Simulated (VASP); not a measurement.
A run of VASP 6.6.1 is set up as follows.

INCAR

```
  PREC = Accurate
  ENCUT = 520
  EDIFF = 1E-6
  ISMEAR = 0
  SIGMA = 0.02
  LREAL = F
  LASPH = T
  NELM = 120
  ALGO = Normal
  ISIF = 2
  LWAVE = F
  LCHARG = F
  LDIPOL = T
  IDIPOL = 3
  DIPOL = 0.5 0.5 0.500
  GGA = PE
  IVDW = 12
  NBANDS = 19
  GGA_COMPAT = F
  NELMDL = -8
```

KPOINTS

```
regular mesh
0
Gamma
  9 9 1
```

Contents of POSCAR:

```
TiO2
1.0
    2.9770000000      0.0000000000      0.0000000000
   -1.4885000000      2.5781576271      0.0000000000
    0.0000000000      0.0000000000     32.0000000000
Ti O
1 2
Direct
    0.0000000000      0.0000000000      0.5000000000
    0.3333333333      0.6666666667      0.5289687500
    0.6666666667      0.3333333333      0.4710312500
```

Potentials or basis: VASP PAW PBE potentials, release 64 (Ti_sv, O).

Command:

```sh
$ cat potpaw_PBE.64/Ti_sv/POTCAR potpaw_PBE.64/O/POTCAR > POTCAR
$ mpirun -np 1 vasp_std > vasp.out
```

Problem. Predict the dispersion energy per atom.

Solution. -0.136 eV.

Problem. What does it give for the largest force?

Solution. 0.923 eV/Å.

Problem. What does it give for the band gap on the k mesh?

Solution. 2.78 eV (least direct gap 2.96 eV).

Forces on the atoms (eV/Å):
```
Ti   0.000  0.000  0.000
O    0.000  0.000  0.923
O    0.000  0.000 -0.923
```

The PBE+D3(BJ) single point behind this (3 atoms in its input) took 94 s (wall time) on one MPI rank of Intel Xeon 8481C. The host was shared, so the time is rough.
